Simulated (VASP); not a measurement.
AlCrO3, 10 atoms in the cell. Symmetry: R32, No. 155, trigonal system. Conventional cell: a = 4.914 Å, b = 4.914 Å, c = 13.405 Å, α = 90.00°, β = 90.00°, γ = 120.00°. Al (site symmetry 3) has 6 O at 1.89 to 1.99 Å within 2.5 Å. Cr (site symmetry 3) has 6 O at 1.95 to 2.06 Å and 1 Cr at 2.69 Å within 2.7 Å. O (site symmetry 2) has 2 Al at 1.89 Å and 2 Cr at 2.06 Å within 2.5 Å. O (site symmetry 2) has 2 Cr at 1.95 Å and 2 Al at 1.99 Å and 12 O at 2.51 to 3.01 Å within 3.1 Å. 

| Item | Value |
| --- | --- |
| Program | VASP 6.6.1 |
| Task | single point |
| Functional | PBE |
| Potentials or basis | VASP PAW PBE potentials, release 64 (Al, Cr_pv, O) |
| Cutoff | 600 eV |
| k mesh | 6 × 6 × 6 |
| Occupations | gaussian, width 0.02 eV |
| Spin | collinear spin, ferromagnetic start |
| Starting moments | [0.0, 0.0, 2.62, 2.62, 0.0, 0.0, 0.0, 0.0, 0.0, 0.0] μB |
| Dipole correction | no |
| Further INCAR settings | ALGO = Normal; EDIFF = 1e-06; NBANDS = 48 |

Potentials or basis: VASP PAW PBE potentials, release 64 (Al, Cr_pv, O).

Command:

```console
$ cat potpaw_PBE.64/Al/POTCAR potpaw_PBE.64/Cr_pv/POTCAR potpaw_PBE.64/O/POTCAR > POTCAR
$ mpirun -np 1 vasp_std > vasp.out
```

Hardware: 1 thread of Intel Xeon 8259CL (shared host).

Problem. How long does it take, and how much memory?

Solution. Run time: 15 min on 1 thread of Intel Xeon 8259CL, with other jobs on the host, peak memory 0.48 GiB. Counts: scf iterations 16, k points 32.
